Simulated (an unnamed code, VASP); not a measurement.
**One calculation of GaTe2O, two programs**

```
CELL_PARAMETERS angstrom
2.55230 -4.63058 0.00000
2.55230 4.63058 0.00000
0.00000 0.00000 4.70997
ATOMIC_POSITIONS crystal
Ga 0.00000 0.00000 0.00000
Te 0.00000 0.50000 0.50000
Te 0.50000 0.00000 0.50000
O 0.50000 0.50000 0.50000
```

Alike in both runs: task relaxation of cell and atoms; functional PBE; k mesh 4 × 4 × 4; occupations gaussian, width 0.1 eV; no spin polarisation.

|  | VASP | unnamed code |
| --- | --- | --- |
| version | VASP 6.6.1 | unnamed code |
| potentials or method | VASP PAW PBE potentials, release 64 (Ga_d, Te, O), cutoff 600 eV | scalar-relativistic, plane waves, PAW |
| valence electrons in the cell | 31 | 51 |

|  | VASP | unnamed code | unnamed code less VASP |
| --- | --- | --- | --- |
| gap on the k mesh at the Fermi level, each at its own relaxed structure (eV) | none | none | - |
| relaxed volume (Å³/atom) | 23.15 | 23.27 | +0.121 |
| relaxed length of the cell vector where the two differ most in proportion (Å) | 4.680 | 4.695 | +0.0147 |

A gap of «none» marks a metal or a gap that the smearing closes. VASP's potentials hold 31 valence electrons a cell and the unnamed code's 51, so a difference there can come from the potentials and not from the codes.

Spin-orbit coupling is off throughout. Noted on VASP's run: the volume moved by over 15 %.

How long it took:

|  | VASP | unnamed code |
| --- | --- | --- |
| wall time | not given | 66 s |
| run on | 1 core | 1 thread |
| processor | virtual AMD Turin | Arm Neoverse V2 |
| launch command | `mpirun -np 1 vasp_std > vasp.out` | `dft run input.yaml --threads 1 --pin off --max-ram 2560MiB --backend cpu --events-out ev --progress --plain --runs-dir out` |

Each run was timed once on a host shared with other jobs, which can slow it. The unnamed code's time covers its whole relaxation, of 16 steps. The unnamed code was a development build.
